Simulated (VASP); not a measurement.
# Yb3BeAg (Pm-3m) in VASP: single point with PBE

Aim: the single point of Yb3BeAg with PBE.

All numbers are computed with VASP 6.6.1; they aren't measurements. Logs are shortened: lines on timing, memory, paths and dates and some standing lists are left out, and cuts for length are marked.

## (1) The cell of the first run

Symmetry: Pm-3m, No. 221, cubic system. Conventional cell: a = 4.854 Å, b = 4.854 Å, c = 4.854 Å, α = 90.00°, β = 90.00°, γ = 90.00°. Yb (site symmetry 4/mmm) has 2 Ag at 2.43 Å within 3.2 Å. Within 4.5 Å of Be (site symmetry m-3m) lie 12 Yb at 3.43 Å and 8 Ag at 4.20 Å. Ag (site symmetry m-3m) has 6 Yb at 2.43 Å within 3.2 Å.

The cell was generated, and may not be a known phase.

## (2) Single point, PBE

Input file INCAR:

```
PREC = Accurate ; ENCUT = 520
EDIFF = 1E-6 ; ISMEAR = 0
SIGMA = 0.1 ; LREAL = False
LASPH = True ; NELM = 80
ALGO = Normal ; ISIF = 2
LWAVE = False ; LCHARG = False
GGA = PE ; NBANDS = 50
```

Input file KPOINTS:

```
regular mesh
0
Gamma
  4 4 4
```

Input file POSCAR:

```
Yb3BeAg
1.0
    4.8538905800      0.0000000000      0.0000000000
    0.0000000000      4.8538905800      0.0000000000
    0.0000000000      0.0000000000      4.8538905800
Yb Be Ag
3 1 1
Direct
    0.0000000000      0.5000000000      0.5000000000
    0.5000000000      0.0000000000      0.5000000000
    0.5000000000      0.5000000000      0.0000000000
    0.0000000000      0.0000000000      0.0000000000
    0.5000000000      0.5000000000      0.5000000000
```

Potentials or basis: VASP PAW PBE potentials, release 64 (Yb, Be, Ag).

On the command line:

```console
> cat potpaw_PBE.64/Yb/POTCAR potpaw_PBE.64/Be/POTCAR potpaw_PBE.64/Ag/POTCAR > POTCAR
> mpirun -np 1 vasp_std > vasp.out
```

OUTCAR:

```text
PREC = Accurate
   ENCUT = 520
   EDIFF = 1E-6
   ISMEAR = 0
   LREAL = False
   LASPH = True
   NELM = 80
   ISIF = 2
   GGA = PE

 ion  position               nearest neighbor table
   1  0.000  0.500  0.500-   5 2.43   5 2.43   2 3.43   3 3.43   2 3.43   2 3.43   3 3.43   3 3.43
                             3 3.43   2 3.43
   2  0.500  0.000  0.500-   5 2.43   5 2.43   1 3.43   3 3.43   1 3.43   3 3.43   3 3.43   3 3.43
                             1 3.43   1 3.43
   3  0.500  0.500  0.000-   5 2.43   5 2.43   1 3.43   1 3.43   2 3.43   2 3.43   2 3.43   2 3.43
                             1 3.43   1 3.43
   4  0.000  0.000  0.000-
   5  0.500  0.500  0.500-   1 2.43   2 2.43   3 2.43   3 2.43   2 2.43   1 2.43

  LATTYP: Found a simple cubic cell.
 ALAT       =     4.8538905800

  Lattice vectors:

 A1 = (   4.8538905800,   0.0000000000,   0.0000000000)
 A2 = (   0.0000000000,   4.8538905800,   0.0000000000)
 A3 = (   0.0000000000,   0.0000000000,   4.8538905800)

Analysis of symmetry for initial positions (statically):
=====================================================================
 Subroutine PRICEL returns:
 Original cell was already a primitive cell.

 Routine SETGRP: Setting up the symmetry group for a
 simple cubic supercell.

 Subroutine GETGRP returns: Found 48 space group operations
 (whereof 48 operations were pure point group operations)
 out of a pool of 48 trial point group operations.

The static configuration has the point symmetry O_h .

Analysis of symmetry for dynamics (positions and initial velocities):
=====================================================================
 Subroutine PRICEL returns:
 Original cell was already a primitive cell.

 Routine SETGRP: Setting up the symmetry group for a
 simple cubic supercell.

 Subroutine GETGRP returns: Found 48 space group operations
 (whereof 48 operations were pure point group operations)
 out of a pool of 48 trial point group operations.

The dynamic configuration has the point symmetry O_h .

 Subroutine INISYM returns: Found 48 space group operations
 (whereof 48 operations are pure point group operations),
 and found     1 'primitive' translations

----------------------------------------------------------------------------------------

                                     Primitive cell

  volume of cell :     114.3589

  direct lattice vectors                    reciprocal lattice vectors
     4.853890580  0.000000000  0.000000000     0.206020301  0.000000000  0.000000000
     0.000000000  4.853890580  0.000000000     0.000000000  0.206020301  0.000000000
     0.000000000  0.000000000  4.853890580     0.000000000  0.000000000  0.206020301

  length of vectors
     4.853890580  4.853890580  4.853890580     0.206020301  0.206020301  0.206020301

  position of ions in fractional coordinates (direct lattice)
     0.000000000  0.500000000  0.500000000
     0.500000000  0.000000000  0.500000000
     0.500000000  0.500000000  0.000000000
     0.000000000  0.000000000  0.000000000
     0.500000000  0.500000000  0.500000000

  ion indices of the primitive-cell ions
   primitive index   ion index
                 1           1
                 2           2
                 3           3
                 4           4
                 5           5

----------------------------------------------------------------------------------------

 KPOINTS: regular mesh

Automatic generation of k-mesh.
 Grid dimensions read from file:
 generate k-points for:    4    4    4

 Generating k-lattice:

  Cartesian coordinates                     Fractional coordinates (reciprocal lattice)
     0.051505075  0.000000000  0.000000000     0.250000000  0.000000000  0.000000000
     0.000000000  0.051505075  0.000000000     0.000000000  0.250000000  0.000000000
     0.000000000  0.000000000  0.051505075     0.000000000  0.000000000  0.250000000

  Length of vectors
     0.051505075  0.051505075  0.051505075

  Shift w.r.t. Gamma in fractional coordinates (k-lattice)
     0.000000000  0.000000000  0.000000000

 Subroutine IBZKPT returns following result:
 ===========================================

 Found     10 irreducible k-points:

 Following reciprocal coordinates:
            Coordinates               Weight
  0.000000  0.000000  0.000000      1.000000
  0.250000  0.000000  0.000000      6.000000
  0.500000  0.000000  0.000000      3.000000
  0.250000  0.250000  0.000000     12.000000
  0.500000  0.250000  0.000000     12.000000
  0.500000  0.500000  0.000000      3.000000
  0.250000  0.250000  0.250000      8.000000
  0.500000  0.250000  0.250000     12.000000
  0.500000  0.500000  0.250000      6.000000
  0.500000  0.500000  0.500000      1.000000
   k-points           NKPTS =     10   k-points in BZ     NKDIM =     10   number of bands    NBANDS=     50
   number of dos      NEDOS =    301   number of ions     NIONS =      5
   total plane-waves  NPLWV =  46656
   dimension x,y,z NGX =    36 NGY =   36 NGZ =   36
   dimension x,y,z NGXF=    72 NGYF=   72 NGZF=   72
   ions per type =               3   1   1
   NGX,Y,Z   is equivalent  to a cutoff of  12.33, 12.33, 12.33 a.u.
   NGXF,Y,Z  is equivalent  to a cutoff of  24.66, 24.66, 24.66 a.u.
 SYSTEM =  unknown system
   PREC   = accura    normal or accurate (medium, high low for compatibility)
   ISTART =      0    job   : 0-new  1-cont  2-samecut
   ICHARG =      2    charge: 1-file 2-atom 10-const
   ISPIN  =      1    spin polarized calculation?
   LNONCOLLINEAR =      F non collinear calculations
   LSORBIT =      F    spin-orbit coupling
   LASPH  =      T    aspherical Exc in radial PAW
   ENCUT  =  520.0 eV  38.22 Ry    6.18 a.u.   9.03  9.03  9.03*2*pi/ulx,y,z
   NELM   =     80;   NELMIN=  2; NELMDL= -5     # of ELM steps
   EDIFF  = 0.1E-05   stopping-criterion for ELM
   LREAL  =      F    real-space projection
   EDIFFG = 0.1E-04   stopping-criterion for IOM
   NSW    =      0    number of steps for IOM
   IBRION =     -1    ionic relax: 0-MD 1-quasi-New 2-CG
   NFREE  =      0    steps in history (QN), initial steepest desc. (CG)
   ISIF   =      2    stress and relaxation
   ISYM   =      2    0-nonsym 1-usesym 2-fastsym
   POTIM  = 0.5000    time-step for ionic-motion
   TEBEG  =    0.0;   TEEND  =   0.0 temperature during run
   PSTRESS=    0.0 pullay stress
   NELECT =      85.0000    total number of electrons
   NUPDOWN=      -1.0000    fix difference up-down
   EMIN   =  10.00;   EMAX   =-10.00  energy-range for DOS
   EFERMI =   0.00;   METHOD = LEGACY
   ISMEAR =     0;   SIGMA  =   0.10  broadening in eV -4-tet -1-fermi 0-gaus
   EFERMI_NEDOS =   21; number of points for ismear=-14 and -15
   IALGO  =     38    algorithm
   IMIX   =      4    mixing-type and parameters
     AMIX     =   0.40;   BMIX     =  1.00
     AMIX_MAG =   1.60;   BMIX_MAG =  1.00
  volume/ion in A,a.u.               =      22.87       154.35
  Fermi-wavevector in a.u.,A,eV,Ry     =   1.482943  2.802356 29.920848  2.199120
  Thomas-Fermi vector in A             =   2.596666
   LORBIT       =      0    0 simple, 1 ext, 2 COOP (PROOUT), +10 PAW based schemes
   GGA     = PE    functional components
   LHFCALC =     F    Hartree Fock is set to
   AEXX    =    0.0000 exact exchange contribution
   IVDW    =     0    specifies the selected vdW correction
   LEPSILON=     F    determine dielectric tensor
   LRPA    =     F    only Hartree local field effects (RPA)
 non-spin polarized calculation
 Gauss-broadening in eV      SIGMA  =   0.10
  energy-cutoff  :      520.00
  volume of cell :      114.36
 maximum number of plane-waves:      3112
   NGX = 19   NGY = 19   NGZ = 19

 number of electron      85.0000022 magnetization

 Free energy of the ion-electron system (eV)
  ---------------------------------------------------
  ext. energy  EPLUGINS =         0.00000000
  ---------------------------------------------------
  free energy    TOTEN  =       -10.91902776 eV

  energy without entropy =      -10.89370772  energy(sigma->0) =      -10.90636774

 E-fermi :   3.5806     XC(G=0): -10.5030

 val. band max:        3.5737285676   @ k =   0.5000   0.5000   0.2500
 cond. band min:       3.5965714576   @ k =   0.5000   0.2500   0.2500
 fundamental gap:      0.0228428900
 Fermi energy:         3.5805792851

 k-point     1 :       0.0000    0.0000    0.0000
  band No.  band energies     occupation
      1     -48.1586      2.00000
      2     -48.1112      2.00000
      3     -48.1112      2.00000
      4     -20.9641      2.00000
      5     -20.9641      2.00000
      6     -20.9641      2.00000
[... 42 lines left out ...]
     49       8.1296      0.00000
     50       8.1583      0.00000

 k-point     2 :       0.2500    0.0000    0.0000
  band No.  band energies     occupation
      1     -48.1517      2.00000
      2     -48.1147      2.00000
      3     -48.1112      2.00000
      4     -21.0078      2.00000
      5     -20.9395      2.00000
      6     -20.9395      2.00000
[... 42 lines left out ...]
     49       6.6469      0.00000
     50       7.5068      0.00000

 k-point     3 :       0.5000    0.0000    0.0000
  band No.  band energies     occupation
      1     -48.1428      2.00000
      2     -48.1202      2.00000
      3     -48.1111      2.00000
      4     -21.0583      2.00000
      5     -20.9120      2.00000
      6     -20.9120      2.00000
[... 42 lines left out ...]
     49       6.5694      0.00000
     50       6.7612      0.00000

 k-point     4 :       0.2500    0.2500    0.0000
  band No.  band energies     occupation
      1     -48.1452      2.00000
      2     -48.1157      2.00000
      3     -48.1133      2.00000
      4     -21.0886      2.00000
      5     -20.9146      2.00000
      6     -20.9021      2.00000
[... 42 lines left out ...]
     49       7.1658      0.00000
     50       7.2025      0.00000

 k-point     5 :       0.5000    0.2500    0.0000
  band No.  band energies     occupation
      1     -48.1366      2.00000
      2     -48.1202      2.00000
      3     -48.1139      2.00000
      4     -21.1583      2.00000
      5     -20.8864      2.00000
      6     -20.8799      2.00000
[... 42 lines left out ...]
     49       6.6195      0.00000
     50       6.6483      0.00000

 k-point     6 :       0.5000    0.5000    0.0000
  band No.  band energies     occupation
      1     -48.1269      2.00000
      2     -48.1201      2.00000
      3     -48.1201      2.00000
      4     -21.2461      2.00000
      5     -20.8623      2.00000
      6     -20.8571      2.00000
[... 42 lines left out ...]
     49       6.5792      0.00000
     50       6.6644      0.00000

 k-point     7 :       0.2500    0.2500    0.2500
  band No.  band energies     occupation
      1     -48.1394      2.00000
      2     -48.1156      2.00000
      3     -48.1156      2.00000
      4     -21.1715      2.00000
      5     -20.8884      2.00000
      6     -20.8884      2.00000
[... 42 lines left out ...]
     49       7.1074      0.00000
     50       7.7652      0.00000

 k-point     8 :       0.5000    0.2500    0.2500
  band No.  band energies     occupation
      1     -48.1315      2.00000
      2     -48.1201      2.00000
      3     -48.1156      2.00000
      4     -21.2498      2.00000
      5     -20.8721      2.00000
      6     -20.8707      2.00000
[... 42 lines left out ...]
     49       6.9328      0.00000
     50       6.9794      0.00000

 k-point     9 :       0.5000    0.5000    0.2500
  band No.  band energies     occupation
      1     -48.1235      2.00000
      2     -48.1201      2.00000
      3     -48.1201      2.00000
      4     -21.3376      2.00000
      5     -20.8620      2.00000
      6     -20.8600      2.00000
[... 42 lines left out ...]
     49       6.5532      0.00000
     50       6.7692      0.00000

 k-point    10 :       0.5000    0.5000    0.5000
  band No.  band energies     occupation
      1     -48.1201      2.00000
      2     -48.1201      2.00000
      3     -48.1201      2.00000
      4     -21.4279      2.00000
      5     -20.8617      2.00000
      6     -20.8617      2.00000
[... 42 lines left out ...]
     49       6.0514      0.00000
     50       6.6141      0.00000

------------------------ aborting loop because EDIFF is reached ----------------------------------------

  FORCE on cell =-STRESS in cart. coord.  units (eV):
  Direction    XX          YY          ZZ          XY          YZ          ZX
  --------------------------------------------------------------------------------------
  -------------------------------------------------------------------------------------
  Total       19.8365917     19.8365917     19.8365917      0.0000000     -0.0000000     -0.0000000
  in kB      277.9122509    277.9122509    277.9122509      0.0000000     -0.0000000     -0.0000000
  external PRESSURE =     277.9122509 kB  Pullay stress =       0.0000000 kB

 VOLUME and BASIS-vectors are now :
 -----------------------------------------------------------------------------
  energy-cutoff  :      520.00
  volume of cell :      114.36
      direct lattice vectors                 reciprocal lattice vectors
     4.853890580  0.000000000  0.000000000     0.206020301  0.000000000  0.000000000
     0.000000000  4.853890580  0.000000000     0.000000000  0.206020301  0.000000000
     0.000000000  0.000000000  4.853890580     0.000000000  0.000000000  0.206020301

 POSITION                                       TOTAL-FORCE (eV/Angst)
 -----------------------------------------------------------------------------------
      0.00000      2.42695      2.42695         0.000000      0.000000      0.000000
      2.42695      0.00000      2.42695         0.000000      0.000000      0.000000
      2.42695      2.42695      0.00000         0.000000      0.000000      0.000000
      0.00000      0.00000      0.00000         0.000000      0.000000      0.000000
      2.42695      2.42695      2.42695         0.000000      0.000000      0.000000
 -----------------------------------------------------------------------------------
    total drift:                                0.000000      0.000000      0.000000

  FREE ENERGIE OF THE ION-ELECTRON SYSTEM (eV)
  ---------------------------------------------------
  free  energy   TOTEN  =       -10.9190277553 eV

  energy  without entropy=      -10.8937077240  energy(sigma->0) =      -10.90636774
```

It took 3.2 min on 1 thread of AMD EPYC 9R45 (Zen 5), shared host; peak memory 0.22 GiB.

Results:

```
Free energy            : -10.9190 eV
Pressure               : 27.8 GPa
Band gap on the k mesh : zero (an odd number of electrons rules out a gap without spin polarisation)
```

Levels at points of the mesh, in eV from the Fermi level:
```
           k point  band 38  band 39  band 40  band 41  band 42  band 43  band 44  band 45  band 46  band 47
(0.00, 0.00, 0.00)    -0.41    -0.41    -0.41    -0.28    -0.28     0.88     0.88     0.88     1.56     1.56
(0.50, 0.00, 0.00)    -0.46    -0.46    -0.44    -0.44     0.32     0.32     0.90     0.90     1.00     1.28
(0.50, 0.50, 0.00)    -0.47    -0.44    -0.44    -0.44    -0.43    -0.04    -0.03     0.53     0.53     2.80
(0.50, 0.50, 0.50)    -0.43    -0.43    -0.42    -0.42    -0.42    -0.35     0.02     0.02     0.02     2.47
```

Caveat: the cell stands under pressure; spin-orbit coupling is left out, which moves the levels of the heavy elements.

The gap in the log of VASP goes by the Fermi energy; the results here count the filled bands.